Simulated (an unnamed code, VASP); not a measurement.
## SiO2 in VASP and in the unnamed code

```
CELL_PARAMETERS angstrom
4.29473 -2.46000 0.04941
4.30577 2.47912 0.03502
0.05360 -0.01583 5.39670
ATOMIC_POSITIONS crystal
Si 0.47100 0.00173 0.15888
Si 0.53501 0.46466 0.49989
Si 0.99434 0.52774 0.84045
O 0.25661 0.59327 0.71709
O 0.86605 0.40023 0.61542
O 0.58605 0.14522 0.37887
O 0.14776 0.27567 0.04339
O 0.41748 0.73300 0.29425
O 0.72474 0.85942 0.95176
```

Change from the starting cell: all atoms moved at random (sigma 0.03 Å a component), cell strained at random (sigma 0.01).

Alike in both runs: task single point; functional PBEsol; k mesh 6 × 6 × 4; occupations gaussian, width 0.05 eV; no spin polarisation.

```csv
,VASP,unnamed code
version,VASP 6.6.1,unnamed code
potentials or method,"VASP PAW PBE potentials, release 64 (Si, O), cutoff 600 eV","scalar-relativistic, plane waves, PAW"
valence electrons in the cell,48,48
```

|  | VASP | unnamed code | unnamed code less VASP |
| --- | --- | --- | --- |
| gap on the k mesh at the Fermi level (eV) | 5.61 | 5.61 | -0.004 |
| least direct gap on the mesh (eV) | 5.88 | 5.87 | -0.007 |
| pressure (GPa) | 2.7 | 2.3 | -0.37 |
| traceless stress, the component that is largest in VASP (GPa) | -4.40 | -4.35 | +0.053 |
| rms of the force components (eV/Å) | 1.313 | 1.291 | -0.0218 |

VASP's potentials were made for PBE, not for PBEsol. Atom by atom the forces differ by 0.027 eV/Å (rms over components).

Run times:

- unnamed code: 21 s of wall time on 2 threads of an Intel Xeon at 2.5 GHz (Skylake/Cascade Lake), started by `dft run input.yaml --threads 2 --pin off --max-ram 5120MiB --backend cpu --events-out ev --progress --plain --runs-dir out`.

Each run was timed once on a shared host, so it is rough. A time includes anything else that the run computed. The unnamed code was a development build. These times show the scale of the cost.
